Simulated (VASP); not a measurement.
# SrVO3 (Pm-3m) in VASP: single point with r2SCAN+U

Aim: the single point of SrVO3 with r2SCAN+U.

Program: VASP 6.6.1. These are calculated values, not measurements. Logs are shortened: lines on timing, memory, paths and dates and some standing lists are left out, and cuts for length are marked.

## 1. The cell of the first run

The structure is cubic, space group Pm-3m (No. 221). The conventional cell has a = 3.841 Å, b = 3.841 Å, c = 3.841 Å, α = 90.00°, β = 90.00°, γ = 90.00°. Within 3.6 Å of Sr (site symmetry m-3m) lie 12 O at 2.72 Å and 8 V at 3.33 Å. Within 2.5 Å of V (site symmetry m-3m) lie 6 O at 1.92 Å. O (site symmetry 4/mmm) has 2 V at 1.92 Å within 2.5 Å.

## 2. Single point, r2SCAN+U, collinear spin

Contents of POSCAR:

```
SrVO3
1.0
    3.8408994000      0.0000000000      0.0000000000
    0.0000000000      3.8408994000      0.0000000000
    0.0000000000      0.0000000000      3.8408994000
Sr V O
1 1 3
Direct
    0.5000000000      0.5000000000      0.5000000000
    0.0000000000      0.0000000000      0.0000000000
    0.5000000000      0.0000000000      0.0000000000
    0.0000000000      0.5000000000      0.0000000000
    0.0000000000      0.0000000000      0.5000000000
```

Contents of INCAR.step1:

```
PREC = Accurate
ENCUT = 520
ISMEAR = 0
SIGMA = 0.05
LREAL = False
LASPH = True
NELM = 150
ISPIN = 2
MAGMOM = 0 0.97 -0.06 -0.06 -0.06
LMAXMIX = 4
LDAU = True
LDAUTYPE = 1
LDAUL = -1 2 -1
LDAUU = 0 2 0
LDAUJ = 0 0.7 0
NBANDS = 32
GGA = PE
ALGO = Normal
EDIFF = 1E-4
LWAVE = True
LCHARG = False
```

Contents of INCAR.step2:

```
PREC = Accurate
ENCUT = 520
EDIFF = 1E-7
ISMEAR = 0
SIGMA = 0.05
LREAL = False
LASPH = True
NELM = 150
ALGO = Normal
ISIF = 2
LWAVE = False
LCHARG = False
ISPIN = 2
MAGMOM = 0 0.97 -0.06 -0.06 -0.06
LORBIT = 11
LMAXMIX = 4
LDAU = True
LDAUTYPE = 1
LDAUL = -1 2 -1
LDAUU = 0 2 0
LDAUJ = 0 0.7 0
LDAUPRINT = 1
METAGGA = R2SCAN
LMIXTAU = True
NBANDS = 32
ISTART = 1
```

Contents of KPOINTS:

```
Automatic mesh
0
Gamma
  5 5 5
```

Potentials or basis: VASP PAW PBE potentials, release 64 (Sr_sv, V_sv, O).

The run is started by

```console
$ cat potpaw_PBE.64/Sr_sv/POTCAR potpaw_PBE.64/V_sv/POTCAR potpaw_PBE.64/O/POTCAR > POTCAR
$ cp INCAR.step1 INCAR
$ mpirun -np 1 vasp_std > vasp.out
$ cp INCAR.step2 INCAR
$ mpirun -np 1 vasp_std > vasp.out
```

OUTCAR:

```text
PREC = Accurate
   ENCUT = 520
   EDIFF = 1E-7
   ISMEAR = 0
   LREAL = False
   LASPH = True
   NELM = 150
   ISIF = 2
   ISPIN = 2
   LORBIT = 11
   METAGGA = R2SCAN
   ISTART = 1

 ion  position               nearest neighbor table
   1  0.500  0.500  0.500-   3 2.72   4 2.72   5 2.72   3 2.72   4 2.72   3 2.72   5 2.72   3 2.72
                             4 2.72   5 2.72   4 2.72   5 2.72   2 3.33   2 3.33   2 3.33   2 3.33
   2  0.000  0.000  0.000-   3 1.92   4 1.92   5 1.92   5 1.92   4 1.92   3 1.92   1 3.33   1 3.33
                             1 3.33   1 3.33   1 3.33   1 3.33   1 3.33   1 3.33
   3  0.500  0.000  0.000-   2 1.92   2 1.92   1 2.72   1 2.72   1 2.72   1 2.72
   4  0.000  0.500  0.000-   2 1.92   2 1.92   1 2.72   1 2.72   1 2.72   1 2.72
   5  0.000  0.000  0.500-   2 1.92   2 1.92   1 2.72   1 2.72   1 2.72   1 2.72

  LATTYP: Found a simple cubic cell.
 ALAT       =     3.8408994000

  Lattice vectors:

 A1 = (   3.8408994000,   0.0000000000,   0.0000000000)
 A2 = (   0.0000000000,   3.8408994000,   0.0000000000)
 A3 = (   0.0000000000,   0.0000000000,   3.8408994000)

Analysis of symmetry for initial positions (statically):
=====================================================================
 Subroutine PRICEL returns:
 Original cell was already a primitive cell.

 Routine SETGRP: Setting up the symmetry group for a
 simple cubic supercell.

 Subroutine GETGRP returns: Found 48 space group operations
 (whereof 48 operations were pure point group operations)
 out of a pool of 48 trial point group operations.

The static configuration has the point symmetry O_h .

Analysis of symmetry for dynamics (positions and initial velocities):
=====================================================================
 Subroutine PRICEL returns:
 Original cell was already a primitive cell.

 Routine SETGRP: Setting up the symmetry group for a
 simple cubic supercell.

 Subroutine GETGRP returns: Found 48 space group operations
 (whereof 48 operations were pure point group operations)
 out of a pool of 48 trial point group operations.

The dynamic configuration has the point symmetry O_h .

Analysis of structural, dynamic, and magnetic symmetry:
=====================================================================
 Subroutine PRICEL returns:
 Original cell was already a primitive cell.

 Routine SETGRP: Setting up the symmetry group for a
 simple cubic supercell.

 Subroutine GETGRP returns: Found 48 space group operations
 (whereof 48 operations were pure point group operations)
 out of a pool of 48 trial point group operations.

The overall configuration has the point symmetry O_h .

 Subroutine INISYM returns: Found 48 space group operations
 (whereof 48 operations are pure point group operations),
 and found     1 'primitive' translations

----------------------------------------------------------------------------------------

                                     Primitive cell

  volume of cell :      56.6629

  direct lattice vectors                    reciprocal lattice vectors
     3.840899400  0.000000000  0.000000000     0.260355686  0.000000000  0.000000000
     0.000000000  3.840899400  0.000000000     0.000000000  0.260355686  0.000000000
     0.000000000  0.000000000  3.840899400     0.000000000  0.000000000  0.260355686

  length of vectors
     3.840899400  3.840899400  3.840899400     0.260355686  0.260355686  0.260355686

  position of ions in fractional coordinates (direct lattice)
     0.500000000  0.500000000  0.500000000
     0.000000000  0.000000000  0.000000000
     0.500000000  0.000000000  0.000000000
     0.000000000  0.500000000  0.000000000
     0.000000000  0.000000000  0.500000000

  ion indices of the primitive-cell ions
   primitive index   ion index
                 1           1
                 2           2
                 3           3
[... 82 lines left out ...]
  Thomas-Fermi vector in A             =   2.585069
   LORBIT       =     11    0 simple, 1 ext, 2 COOP (PROOUT), +10 PAW based schemes
 LDA+U is selected, type is set to LDAUTYPE =  1
   angular momentum for each species LDAUL =    -1    2   -1
   U (eV)           for each species LDAUU =   0.0  2.0  0.0
   J (eV)           for each species LDAUJ =   0.0  0.7  0.0
   METAGGA = R2SCAN    functional components
   LHFCALC =     F    Hartree Fock is set to
   AEXX    =    0.0000 exact exchange contribution
   IVDW    =     0    specifies the selected vdW correction
   LEPSILON=     F    determine dielectric tensor
   LRPA    =     F    only Hartree local field effects (RPA)
 spin polarized calculation
 Gauss-broadening in eV      SIGMA  =   0.05
  energy-cutoff  :      520.00
  volume of cell :       56.66
 maximum number of plane-waves:      1551
 NGX is ok and might be reduce to    30

atom =   2  type =  2  l = 2

 onsite density matrix

spin component  1

  0.4532  0.0000  0.0000 -0.0000 -0.0000
  0.0000  0.4532 -0.0000  0.0000  0.0000
  0.0000 -0.0000  0.3071 -0.0000 -0.0000
 -0.0000  0.0000 -0.0000  0.4532  0.0000
 -0.0000  0.0000 -0.0000  0.0000  0.3071

spin component  2

  0.1078 -0.0000 -0.0000  0.0000 -0.0000
 -0.0000  0.1078  0.0000  0.0000 -0.0000
 -0.0000  0.0000  0.2953  0.0000 -0.0000
  0.0000  0.0000  0.0000  0.1078 -0.0000
 -0.0000 -0.0000 -0.0000 -0.0000  0.2953

 occupancies and eigenvectors

  o =  0.1078  v =  0.0000  0.0000  0.0000  0.0000  0.0000  0.0000 -0.0397  0.0000 -0.9992 -0.0000      0.0000  0.0000  0.0000  0.0000  0.0000  0.0000  0.0000  0.0000  0.0000  0.0000
  o =  0.1078  v =  0.0000  0.0000  0.0000  0.0000  0.0000  0.0000 -0.9992 -0.0000  0.0397 -0.0000      0.0000  0.0000  0.0000  0.0000  0.0000  0.0000  0.0000  0.0000  0.0000  0.0000
  o =  0.1078  v =  0.0000  0.0000  0.0000  0.0000  0.0000  1.0000  0.0000  0.0000  0.0000  0.0000      0.0000  0.0000  0.0000  0.0000  0.0000  0.0000  0.0000  0.0000  0.0000  0.0000
  o =  0.2953  v =  0.0000  0.0000  0.0000  0.0000  0.0000  0.0000  0.0000 -0.0008  0.0000 -1.0000      0.0000  0.0000  0.0000  0.0000  0.0000  0.0000  0.0000  0.0000  0.0000  0.0000
  o =  0.2953  v =  0.0000  0.0000  0.0000  0.0000  0.0000  0.0000  0.0000 -1.0000 -0.0000  0.0008      0.0000  0.0000  0.0000  0.0000  0.0000  0.0000  0.0000  0.0000  0.0000  0.0000
  o =  0.3071  v =  0.0000 -0.0000 -0.0432 -0.0000 -0.9991  0.0000  0.0000  0.0000  0.0000  0.0000      0.0000  0.0000  0.0000  0.0000  0.0000  0.0000  0.0000  0.0000  0.0000  0.0000
  o =  0.3071  v =  0.0000 -0.0000 -0.9991 -0.0000  0.0432  0.0000  0.0000  0.0000  0.0000  0.0000      0.0000  0.0000  0.0000  0.0000  0.0000  0.0000  0.0000  0.0000  0.0000  0.0000
  o =  0.4532  v =  0.0000  0.9999 -0.0000 -0.0103 -0.0000  0.0000  0.0000  0.0000  0.0000  0.0000      0.0000  0.0000  0.0000  0.0000  0.0000  0.0000  0.0000  0.0000  0.0000  0.0000
  o =  0.4532  v =  0.0000  0.0103 -0.0000  0.9999 -0.0000  0.0000  0.0000  0.0000  0.0000  0.0000      0.0000  0.0000  0.0000  0.0000  0.0000  0.0000  0.0000  0.0000  0.0000  0.0000
  o =  0.4532  v =  1.0000  0.0000  0.0000  0.0000  0.0000  0.0000  0.0000  0.0000  0.0000  0.0000      0.0000  0.0000  0.0000  0.0000  0.0000  0.0000  0.0000  0.0000  0.0000  0.0000

 number of electron      41.0000017 magnetization       1.0000000

 Free energy of the ion-electron system (eV)
  ---------------------------------------------------
  ext. energy  EPLUGINS =         0.00000000
  ---------------------------------------------------
  free energy    TOTEN  =       -61.23419580 eV

  energy without entropy =      -61.23072230  energy(sigma->0) =      -61.23245905

 E-fermi :   5.7036     XC(G=0): -12.2673

 val. band max:        5.6867684329   @ k =   0.4000   0.2000   0.2000
 cond. band min:       6.2151478948   @ k =   0.4000   0.4000   0.0000
 fundamental gap:      0.5283794619
 Fermi energy:         5.7036442701

 spin component 1

 k-point     1 :       0.0000    0.0000    0.0000
  band No.  band energies     occupation
      1     -63.2183      1.00000
      2     -35.9127      1.00000
      3     -35.9127      1.00000
      4     -35.9127      1.00000
      5     -29.6289      1.00000
      6     -14.7272      1.00000
[... 339 lines left out ...]
     31      16.2824      0.00000
     32      19.5619      0.00000
 Fermi energy:         5.7036442701

 spin component 2

 k-point     1 :       0.0000    0.0000    0.0000
  band No.  band energies     occupation
      1     -61.7606      1.00000
      2     -34.4625      1.00000
      3     -34.4625      1.00000
      4     -34.4625      1.00000
      5     -29.6305      1.00000
      6     -14.7776      1.00000
[... 339 lines left out ...]
     31      16.3383      0.00000
     32      19.6048      0.00000

------------------------ aborting loop because EDIFF is reached ----------------------------------------

  FORCE on cell =-STRESS in cart. coord.  units (eV):
  Direction    XX          YY          ZZ          XY          YZ          ZX
  --------------------------------------------------------------------------------------
  -------------------------------------------------------------------------------------
  Total        0.7653447      0.7653447      0.7653447      0.0000000      0.0000000      0.0000000
  in kB       21.6405770     21.6405770     21.6405770      0.0000000      0.0000000      0.0000000
  external PRESSURE =      21.6405770 kB  Pullay stress =       0.0000000 kB

 VOLUME and BASIS-vectors are now :
 -----------------------------------------------------------------------------
  energy-cutoff  :      520.00
  volume of cell :       56.66
      direct lattice vectors                 reciprocal lattice vectors
     3.840899400  0.000000000  0.000000000     0.260355686  0.000000000  0.000000000
     0.000000000  3.840899400  0.000000000     0.000000000  0.260355686  0.000000000
     0.000000000  0.000000000  3.840899400     0.000000000  0.000000000  0.260355686

 POSITION                                       TOTAL-FORCE (eV/Angst)
 -----------------------------------------------------------------------------------
      1.92045      1.92045      1.92045         0.000000      0.000000      0.000000
      0.00000      0.00000      0.00000         0.000000      0.000000      0.000000
      1.92045      0.00000      0.00000         0.000000      0.000000      0.000000
      0.00000      1.92045      0.00000         0.000000      0.000000      0.000000
      0.00000      0.00000      1.92045         0.000000      0.000000      0.000000
 -----------------------------------------------------------------------------------
    total drift:                                0.000000     -0.000000      0.000000

  FREE ENERGIE OF THE ION-ELECTRON SYSTEM (eV)
  ---------------------------------------------------
  free  energy   TOTEN  =       -61.2341957965 eV

  energy  without entropy=      -61.2307222975  energy(sigma->0) =      -61.23245905

 total charge

# of ion       s       p       d       tot
------------------------------------------
    1        2.000   5.892   0.202   8.094
    2        2.280   6.348   2.851  11.479
    3        1.568   3.523   0.000   5.091
    4        1.568   3.523   0.000   5.091
    5        1.568   3.523   0.000   5.091
--------------------------------------------------
tot          8.984  22.808   3.053  34.845

 magnetization (x)

# of ion       s       p       d       tot
------------------------------------------
    1       -0.000  -0.002   0.002   0.000
    2        0.010   0.011   1.057   1.078
    3       -0.001  -0.043   0.000  -0.044
    4       -0.001  -0.043   0.000  -0.044
    5       -0.001  -0.043   0.000  -0.044
--------------------------------------------------
tot          0.006  -0.121   1.059   0.945
```

It took 67 s on 1 thread of Intel Xeon 6975P-C (Granite Rapids), shared host; peak memory 0.21 GiB.

Results:

```
Free energy                                           : -61.2342 eV
Pressure                                              : 2.2 GPa
Band gap on the k mesh                                : zero (filled and empty bands overlap)
Net moment                                            : 1.00 μB per cell
Site moments                                          : Sr +0.00; V +1.08; O -0.04 μB
Valence electrons inside the program's atomic spheres : Sr 8.09; V 11.48; O 5.09
```

Levels at points of the mesh, in eV from the Fermi level:
Spin up:
```csv
k point,band 18,band 19,band 20,band 21,band 22,band 23,band 24,band 25
"(0.00, 0.00, 0.00)",-2.07,-2.07,-2.07,-1.37,-1.37,-1.37,1.80,1.80
```
Spin down:
```
           k point  band 18  band 19  band 20  band 21  band 22  band 23
(0.00, 0.00, 0.00)    -2.16    -2.16    -2.16     0.89     0.89     0.89
```

Eigenvalues of the final occupation matrices:
```tsv
site	spin	trace	eigenvalues
site 2 d	1	1.97	0.31 0.31 0.45 0.45 0.45
site 2 d	2	0.91	0.11 0.11 0.11 0.30 0.30
```

Caveat: the PAW data sets were made with another functional, which shifts forces and pressure a little.

The gap in the log of VASP goes by the Fermi energy; the results here count the filled bands.